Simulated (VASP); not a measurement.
Crystal: SnO3.

```
Sn O
1.0
     4.66427    0.00000    0.00000
     0.00000    4.66427    0.00000
     0.00000    0.00000    4.66427
Sn O
2 6
Direct
  0.50000 0.50000 0.50000
  0.00000 0.00000 0.00000
  0.50000 0.25000 0.00000
  0.50000 0.75000 0.00000
  0.25000 0.00000 0.50000
  0.75000 0.00000 0.50000
  0.00000 0.50000 0.25000
  0.00000 0.50000 0.75000
```

The cell was generated, and may not be a known phase.

| Item | Value |
| --- | --- |
| Program | VASP 6.6.1 |
| Task | relaxation of cell and atoms |
| Functional | PBE |
| Potentials or basis | VASP PAW PBE potentials, release 64 (Sn_d, O) |
| Cutoff | 600 eV |
| k mesh | 4 × 4 × 4 |
| Occupations | gaussian, width 0.1 eV |
| Spin | no spin polarisation |

At the start: pressure -27.0 GPa; volume 12.68 Å³/atom.

Q: How do energy, volume and symmetry change on relaxing?

A: Over 3 steps the energy falls by 374.6 meV/atom and the volume is 9.42 Å³/atom (-25.7 %); space group Pm-3n (No. 223, to 0.1 Å) before and after.

Step by step:
| step | energy change (eV) | largest force (eV/Å) | pressure (GPa) | volume (Å³) |
| --- | --- | --- | --- | --- |
| 1 | 0.0000 | 0.0000 | -27.00 | 101.47 |
| 2 | -2.9558 | 0.0000 | 6.12 | 73.20 |
| 3 | -2.9965 | 0.0000 | 0.11 | 75.36 |

Final structure:
```
CELL_PARAMETERS angstrom
4.22385 0.00000 0.00000
0.00000 4.22385 0.00000
0.00000 0.00000 4.22385
ATOMIC_POSITIONS crystal
Sn 0.50000 0.50000 0.50000
Sn 0.00000 0.00000 0.00000
O 0.50000 0.25000 0.00000
O 0.50000 0.75000 0.00000
O 0.25000 0.00000 0.50000
O 0.75000 0.00000 0.50000
O 0.00000 0.50000 0.25000
O 0.00000 0.50000 0.75000
```

Caveat: the volume moved by over 15 % at a fixed basis, so the end points are rough.

The PBE cell relaxation behind this (8 atoms in its input) took 1.8 min of wall time on one MPI rank of AMD EPYC 7R13 (Zen 3). Launch command: `mpirun -np 1 vasp_std > vasp.out`. The host was shared with other jobs.
